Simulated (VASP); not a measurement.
Set up this calculation in VASP 6.6.1, as the native input.

| Item | Value |
| --- | --- |
| Task | single point |
| Functional | PBEsol |
| Potentials or basis | VASP PAW PBE potentials, release 64 (Rh_pv) |
| Cutoff | 520 eV |
| k mesh | 18 × 18 × 12 |
| Occupations | gaussian, width 0.15 eV |
| Spin | no spin polarisation |
| Dipole correction | no |
| Further INCAR settings | ALGO = Fast; EDIFF = 1e-06; NBANDS = 22 |

The structure of Rh lies in POSCAR:

```
Rh
1.0
    2.7309790422      0.0000000000      0.0000000000
   -1.3654895211      2.3650972278      0.0000000000
    0.0000000000      0.0000000000      4.4284890000
Rh
2
Direct
    0.6666666667      0.3333333333      0.6822568036
    0.3333333333      0.6666666667      0.2500000000
```

This cell differs from its parent crystal: atom 1 (Rh) moved by (+0.000, -0.300) A along y and z.

One way to write it, as run:

INCAR

```
SYSTEM = Rh
ALGO = Fast
EDIFF = 1E-6
ENCUT = 520
GGA = PS
ISIF = 2
ISMEAR = 0
LASPH = .True.
LCHARG = .False.
LREAL = .False.
LWAVE = .False.
NBANDS = 22
NELM = 60
PREC = Accurate
SIGMA = 0.15
```

KPOINTS

```
k-points
0
Gamma
  18 18 12
  0 0 0
```

Potentials or basis: VASP PAW PBE potentials, release 64 (Rh_pv).

Launch:

```sh
$ cat potpaw_PBE.64/Rh_pv/POTCAR > POTCAR
$ mpirun -np 1 vasp_std > vasp.out
```

It gave:

| Quantity | Value |
| --- | --- |
| Pressure | -1.2 GPa |
| Largest force | 2.887 eV/Å |
| Band gap on the k mesh | zero (bands 15 and 16 overlap by 1.89 eV) |

Caveat: the cell differs from its parent crystal (atom 1 (Rh) moved by (+0.000, -0.300) A along y and z); the stress differs along the axes, from -4 to 4 GPa; the PAW data sets were made with another functional, which shifts forces and pressure a little.

Run time: 2.3 min on 1 thread of AMD EPYC 7R13 Processor (Zen 3), with other jobs on the host, peak memory 0.25 GiB.
